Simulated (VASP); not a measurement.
# RbCa2B4Cl (P1) in VASP: single point with revPBE

Aim: the single point of RbCa2B4Cl with revPBE.

Everything below comes from runs of VASP 6.6.1. Logs are shortened: lines on timing, memory, paths and dates and some standing lists are left out, and cuts for length are marked.

## Step 1: The cell of the first run

The typed cell holds 8 atoms: a = 3.695 Å, b = 3.478 Å, c = 9.529 Å, α = 89.52°, β = 88.43°, γ = 89.59°.

## Step 2: Single point, revPBE

Contents of INCAR:

```
  PREC = Accurate
  ENCUT = 420
  EDIFF = 1E-6
  ISMEAR = 1
  SIGMA = 0.0143
  LREAL = False
  LASPH = True
  NELM = 120
  ALGO = Normal
  ISIF = 2
  LWAVE = False
  LCHARG = False
  GGA = RE
  NBANDS = 34
  GGA_COMPAT = False
```

Contents of KPOINTS:

```
regular mesh
0
Gamma
  5 5 2
```

Contents of POSCAR:

```
RbCa2B4Cl
1.0
   -3.6942160000      0.0131220000     -0.0505370000
   -0.0121980000      3.4775020000     -0.0143300000
   -0.1307210000      0.0398760000     -9.5277320000
B Ca Rb Cl
4 2 1 1
Direct
    0.7577860000      0.0999810000      0.8633000000
    0.7727800000      0.5976570000      0.5875070000
    0.7714040000      0.5992470000      0.7711350000
    0.7646050000      0.1106730000      0.4999210000
    0.2566290000      0.5940850000      0.9543280000
    0.2536840000      0.1169380000      0.6787890000
    0.4081670000      0.6319810000      0.3263300000
    0.9218640000      0.1128770000      0.1196390000
```

Potentials or basis: VASP PAW PBE potentials, release 64 (B, Ca_sv, Rb_sv, Cl).

Run with:

```console
$ cat potpaw_PBE.64/B/POTCAR potpaw_PBE.64/Ca_sv/POTCAR potpaw_PBE.64/Rb_sv/POTCAR potpaw_PBE.64/Cl/POTCAR > POTCAR
$ mpirun -np 1 vasp_std > vasp.out
```

OUTCAR:

```text
PREC = Accurate
   ENCUT = 420
   EDIFF = 1E-6
   ISMEAR = 1
   LREAL = False
   LASPH = True
   NELM = 120
   ISIF = 2
   GGA = RE

 ion  position               nearest neighbor table
   1  0.758  0.100  0.863-   3 1.94   3 1.96   6 2.50   6 2.60   5 2.65
   2  0.773  0.598  0.588-   3 1.75   4 1.90   4 1.96   6 2.59   7 2.86   7 3.38
   3  0.771  0.599  0.771-   2 1.75   1 1.94   1 1.96   5 2.54   5 2.55   6 2.58   6 2.67
   4  0.765  0.111  0.500-   2 1.90   2 1.96   6 2.51   6 2.52   7 2.73   7 2.79   7 3.31   7 3.39

   5  0.257  0.594  0.954-   3 2.54   3 2.55   8 2.59   1 2.65   8 2.68   6 3.12   7 3.61
   6  0.254  0.117  0.679-   1 2.50   4 2.51   4 2.52   3 2.58   2 2.59   1 2.60   3 2.67   5 3.12
                             7 3.80   7 3.82
   7  0.408  0.632  0.326-   4 2.73   4 2.79   2 2.86   8 3.16   8 3.17   8 3.25   8 3.27   4 3.31
                             2 3.38   4 3.39   5 3.61   6 3.80   6 3.82
   8  0.922  0.113  0.120-   5 2.59   5 2.68   7 3.16   7 3.17   7 3.25   7 3.27

  LATTYP: Found a triclinic cell.
 ALAT       =     9.5287121448
 B/A-ratio  =     0.3877318261
 C/A-ratio  =     0.3649551865
 COS(alpha) =     0.0071152870
 COS(beta)  =     0.0083531744
 COS(gamma) =     0.0274093968

  Lattice vectors:

 A1 = (  -0.1307210000,   0.0398760000,  -9.5277320000)
 A2 = (  -3.6942160000,   0.0131220000,  -0.0505370000)
 A3 = (  -0.0121980000,   3.4775020000,  -0.0143300000)

Analysis of symmetry for initial positions (statically):
=====================================================================
 Subroutine PRICEL returns:
 Original cell was already a primitive cell.

 Routine SETGRP: Setting up the symmetry group for a
 triclinic supercell.

 Subroutine GETGRP returns: Found  1 space group operations
 (whereof  1 operations were pure point group operations)
 out of a pool of  2 trial point group operations.

The static configuration has the point symmetry C_1 .

Analysis of symmetry for dynamics (positions and initial velocities):
=====================================================================
 Subroutine PRICEL returns:
 Original cell was already a primitive cell.

 Routine SETGRP: Setting up the symmetry group for a
 triclinic supercell.

 Subroutine GETGRP returns: Found  1 space group operations
 (whereof  1 operations were pure point group operations)
 out of a pool of  2 trial point group operations.

The dynamic configuration has the point symmetry C_1 .

 Subroutine INISYM returns: Found  1 space group operations
 (whereof  1 operations are pure point group operations),
 and found     1 'primitive' translations

----------------------------------------------------------------------------------------

                                     Primitive cell

  volume of cell :     122.3728

  direct lattice vectors                    reciprocal lattice vectors
    -3.694216000  0.013122000 -0.050537000    -0.270747512 -0.000934407  0.003710760
    -0.012198000  3.477502000 -0.014330000     0.001005188  0.287571168  0.001189768
    -0.130721000  0.039876000 -9.527732000     0.001434587 -0.000427560 -0.104978245

  length of vectors
     3.694584960  3.477552918  9.528712145     0.270774552  0.287575386  0.104988917

  position of ions in fractional coordinates (direct lattice)
     0.757786000  0.099981000  0.863300000
     0.772780000  0.597657000  0.587507000
     0.771404000  0.599247000  0.771135000
     0.764605000  0.110673000  0.499921000
     0.256629000  0.594085000  0.954328000
     0.253684000  0.116938000  0.678789000
     0.408167000  0.631981000  0.326330000
     0.921864000  0.112877000  0.119639000

  ion indices of the primitive-cell ions
   primitive index   ion index
                 1           1
                 2           2
                 3           3
                 4           4
                 5           5
                 6           6
                 7           7
                 8           8

----------------------------------------------------------------------------------------

 KPOINTS: regular mesh

Automatic generation of k-mesh.
 Grid dimensions read from file:
 generate k-points for:    5    5    2

 Generating k-lattice:

  Cartesian coordinates                     Fractional coordinates (reciprocal lattice)
    -0.054149502 -0.000186881  0.000742152     0.200000000  0.000000000  0.000000000
     0.000201038  0.057514234  0.000237954    -0.000000000  0.200000000  0.000000000
     0.000717294 -0.000213780 -0.052489122    -0.000000000  0.000000000  0.500000000

  Length of vectors
     0.054154910  0.057515077  0.052494458

  Shift w.r.t. Gamma in fractional coordinates (k-lattice)
     0.000000000  0.000000000  0.000000000

 Subroutine IBZKPT returns following result:
 ===========================================

 Found     26 irreducible k-points:

 Following reciprocal coordinates:
            Coordinates               Weight
  0.000000  0.000000  0.000000      1.000000
  0.200000  0.000000 -0.000000      2.000000
  0.400000  0.000000 -0.000000      2.000000
 -0.000000  0.200000 -0.000000      2.000000
  0.200000  0.200000  0.000000      2.000000
  0.400000  0.200000  0.000000      2.000000
[... 16 lines left out ...]
  0.200000  0.400000  0.500000      2.000000
  0.400000  0.400000  0.500000      2.000000
 [... further k-points ...]
   k-points           NKPTS =     26   k-points in BZ     NKDIM =     26   number of bands    NBANDS=     34
   number of dos      NEDOS =    301   number of ions     NIONS =      8
   total plane-waves  NPLWV =  43008
   dimension x,y,z NGX =    28 NGY =   24 NGZ =   64
   dimension x,y,z NGXF=    56 NGYF=   48 NGZF=  128
   ions per type =               4   2   1   1
   NGX,Y,Z   is equivalent  to a cutoff of  12.60, 11.47, 11.17 a.u.
   NGXF,Y,Z  is equivalent  to a cutoff of  25.20, 22.95, 22.33 a.u.
 SYSTEM =  unknown system
   PREC   = accura    normal or accurate (medium, high low for compatibility)
   ISTART =      0    job   : 0-new  1-cont  2-samecut
   ICHARG =      2    charge: 1-file 2-atom 10-const
   ISPIN  =      1    spin polarized calculation?
   LNONCOLLINEAR =      F non collinear calculations
   LSORBIT =      F    spin-orbit coupling
   LASPH  =      T    aspherical Exc in radial PAW
   ENCUT  =  420.0 eV  30.87 Ry    5.56 a.u.   6.17  5.81 15.92*2*pi/ulx,y,z
   NELM   =    120;   NELMIN=  2; NELMDL= -5     # of ELM steps
   EDIFF  = 0.1E-05   stopping-criterion for ELM
   LREAL  =      F    real-space projection
   EDIFFG = 0.1E-04   stopping-criterion for IOM
   NSW    =      0    number of steps for IOM
   IBRION =     -1    ionic relax: 0-MD 1-quasi-New 2-CG
   NFREE  =      0    steps in history (QN), initial steepest desc. (CG)
   ISIF   =      2    stress and relaxation
   ISYM   =      2    0-nonsym 1-usesym 2-fastsym
   POTIM  = 0.5000    time-step for ionic-motion
   TEBEG  =    0.0;   TEEND  =   0.0 temperature during run
   PSTRESS=    0.0 pullay stress
   NELECT =      48.0000    total number of electrons
   NUPDOWN=      -1.0000    fix difference up-down
   EMIN   =  10.00;   EMAX   =-10.00  energy-range for DOS
   EFERMI =   0.00;   METHOD = LEGACY
   ISMEAR =     1;   SIGMA  =   0.01  broadening in eV -4-tet -1-fermi 0-gaus
   EFERMI_NEDOS =   21; number of points for ismear=-14 and -15
   IALGO  =     38    algorithm
   IMIX   =      4    mixing-type and parameters
     AMIX     =   0.40;   BMIX     =  1.00
     AMIX_MAG =   1.60;   BMIX_MAG =  1.00
  volume/ion in A,a.u.               =      15.30       103.23
  Fermi-wavevector in a.u.,A,eV,Ry     =   1.198377  2.264605 19.539439  1.436108
  Thomas-Fermi vector in A             =   2.334268
   LORBIT       =      0    0 simple, 1 ext, 2 COOP (PROOUT), +10 PAW based schemes
   GGA     = RE    functional components
   LHFCALC =     F    Hartree Fock is set to
   AEXX    =    0.0000 exact exchange contribution
   IVDW    =     0    specifies the selected vdW correction
   LEPSILON=     F    determine dielectric tensor
   LRPA    =     F    only Hartree local field effects (RPA)
 non-spin polarized calculation
 Methfessel and Paxton  Order N= 1 SIGMA  =   0.01
  energy-cutoff  :      420.00
  volume of cell :      122.37
 maximum number of plane-waves:      2412
 NGX is ok and might be reduce to    28
   NGX = 13   NGY = 11   NGZ = 31

 number of electron      47.9999996 magnetization

 Free energy of the ion-electron system (eV)
  ---------------------------------------------------
  ext. energy  EPLUGINS =         0.00000000
  ---------------------------------------------------
  free energy    TOTEN  =       -30.59243745 eV

  energy without entropy =      -30.59237095  energy(sigma->0) =      -30.59241528

 E-fermi :   4.7417     XC(G=0): -10.0571

 val. band max:        4.7364409687   @ k =  -0.2000   0.2000   0.5000
 cond. band min:       4.7468996339   @ k =  -0.4000   0.4000   0.5000
 fundamental gap:      0.0104586651
 Fermi energy:         4.7417081209

 k-point     1 :       0.0000    0.0000    0.0000
  band No.  band energies     occupation
      1     -35.5551      2.00000
      2     -34.1863      2.00000
      3     -22.6142      2.00000
      4     -16.8523      2.00000
      5     -16.6277      2.00000
      6     -16.4740      2.00000
[... 26 lines left out ...]
     33       9.7467      0.00000
     34       9.9830      0.00000

 k-point     2 :       0.2000    0.0000   -0.0000
  band No.  band energies     occupation
      1     -35.5505      2.00000
      2     -34.1808      2.00000
      3     -22.5876      2.00000
      4     -16.8386      2.00000
      5     -16.7108      2.00000
      6     -16.4662      2.00000
[... 26 lines left out ...]
     33       9.4256      0.00000
     34       9.7450      0.00000
[... 775 lines left out ...]
     33      10.2767      0.00000
     34      10.7141      0.00000

 k-point    24 :       0.4000    0.4000    0.5000
  band No.  band energies     occupation
      1     -35.5192      2.00000
      2     -34.1494      2.00000
      3     -22.4267      2.00000
      4     -16.8075      2.00000
      5     -16.7482      2.00000
      6     -16.7147      2.00000
[... 26 lines left out ...]
     33      11.0944      0.00000
     34      11.2350      0.00000

 [... further k-points ...]

------------------------ aborting loop because EDIFF is reached ----------------------------------------

  FORCE on cell =-STRESS in cart. coord.  units (eV):
  Direction    XX          YY          ZZ          XY          YZ          ZX
  --------------------------------------------------------------------------------------
  -------------------------------------------------------------------------------------
  Total       16.9118989     -2.1336324     10.4255013      0.1104956      0.1616095     -0.2038513
  in kB      221.4205879    -27.9347784    136.4968327      1.4466737      2.1158870     -2.6689420
  external PRESSURE =     109.9942141 kB  Pullay stress =       0.0000000 kB

 VOLUME and BASIS-vectors are now :
 -----------------------------------------------------------------------------
  energy-cutoff  :      420.00
  volume of cell :      122.37
      direct lattice vectors                 reciprocal lattice vectors
    -3.694216000  0.013122000 -0.050537000    -0.270747512 -0.000934407  0.003710760
    -0.012198000  3.477502000 -0.014330000     0.001005188  0.287571168  0.001189768
    -0.130721000  0.039876000 -9.527732000     0.001434587 -0.000427560 -0.104978245

 POSITION                                       TOTAL-FORCE (eV/Angst)
 -----------------------------------------------------------------------------------
     -2.91350      0.39205     -8.26502         0.348761     -0.047998      1.932088
     -2.93891      2.11192     -5.64523         0.008691      0.356580      1.085251
     -2.95785      2.12475     -7.39474         0.085749      0.189092     -0.730833
     -2.89132      0.41483     -4.80334        -0.806243      0.043512     -2.534253
     -1.08004      2.10735     -9.11406        -0.566692      0.317664     -0.721852
     -1.02732      0.43705     -6.48182        -0.629734     -0.547609      0.561177
     -1.55822      2.21608     -3.13887         0.778887     -0.189762      0.901322
     -3.42258      0.40940     -1.18809         0.780582     -0.121478     -0.492900
 -----------------------------------------------------------------------------------
    total drift:                                0.000150      0.000054      0.000058

  FREE ENERGIE OF THE ION-ELECTRON SYSTEM (eV)
  ---------------------------------------------------
  free  energy   TOTEN  =       -30.5924374477 eV

  energy  without entropy=      -30.5923709527  energy(sigma->0) =      -30.59241528
```

It took 99 s on 1 thread of Intel Xeon (Emerald Rapids), shared host; peak memory 0.24 GiB.

Results:

```yaml
Free_energy: -30.5924 eV
Pressure: 11.0 GPa
Largest_force: 2.660 eV/Å
Band_gap_on_the_k_mesh: zero (bands 24 and 25 overlap by 0.61 eV)
```

Forces in eV/Å, atoms in the order of the input:
```
B    0.349 -0.048  1.932
B    0.009  0.357  1.085
B    0.086  0.189 -0.731
B   -0.806  0.044 -2.534
Ca  -0.567  0.318 -0.722
Ca  -0.630 -0.548  0.561
Rb   0.779 -0.190  0.901
Cl   0.781 -0.121 -0.493
```

Caveat: the k points lie up to 0.36 Å⁻¹ apart, too coarse for converged energies and pressures of a metal; the PAW data sets were made with another functional, which shifts forces and pressure a little.
